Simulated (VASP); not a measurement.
Runs of VASP 6.6.1 on Mg. The structure is that of space group P6_3/mmc (No. 194), or close to it. The cells are those of the table. 

```tsv
task	cell	k mesh	smearing	gap on the mesh (eV)	pressure (GPa)	relaxed volume (Å³/atom)
single point	a = 3.189, b = 3.189, c = 5.120 Å, angles 90.0, 90.0, 120.0°, 2 atoms	12 × 12 × 8	fermi-dirac 0.15 eV	none	0.0	-
single point	a = 3.209, b = 3.209, c = 5.210 Å, angles 90.0, 90.0, 120.0°, 2 atoms	6 × 6 × 4	gaussian 0.1 eV	none	(a)	-
single point	a = 3.193, b = 3.193, c = 5.094 Å, angles 90.0, 90.0, 120.0°, 2 atoms	12 × 12 × 8	gaussian 0.1 eV	none	0.0	-
relaxation of cell and atoms	relaxed from a = 3.193, b = 3.193, c = 5.094 Å, angles 90.0, 90.0, 120.0°, 2 atoms	12 × 12 × 8	fermi-dirac 0.15 eV	none	0.0	22.53
relaxation of cell and atoms	relaxed from a = 3.209, b = 3.209, c = 5.210 Å, angles 90.0, 90.0, 120.0°, 2 atoms	12 × 12 × 8	gaussian 0.1 eV	none	0.0	22.47
```

Alike in all rows: level PBEsol; potentials or basis VASP PAW PBE potentials, release 64 (Mg); no spin polarisation; cutoff (eV) 600.

Question: Fill in the values left out.

Answer: (a) -1.1.

Caveats: some runs use coarse meshes; the PAW data sets were made with another functional, which shifts forces and pressure a little.

A gap of «none» marks levels without a gap at the run's occupations.

Wall time of the runs with 2 atoms in the input: PBEsol single point (3 runs), 14 to 24 s each; PBEsol cell relaxation (2 runs), 49 to 70 s each. They ran on one MPI rank of Intel Xeon 8481C. Launch command: `mpirun -np 1 vasp_std > vasp.out`. The times give a sense of scale, and aren't a controlled comparison. The hosts were shared, so the times are rough.
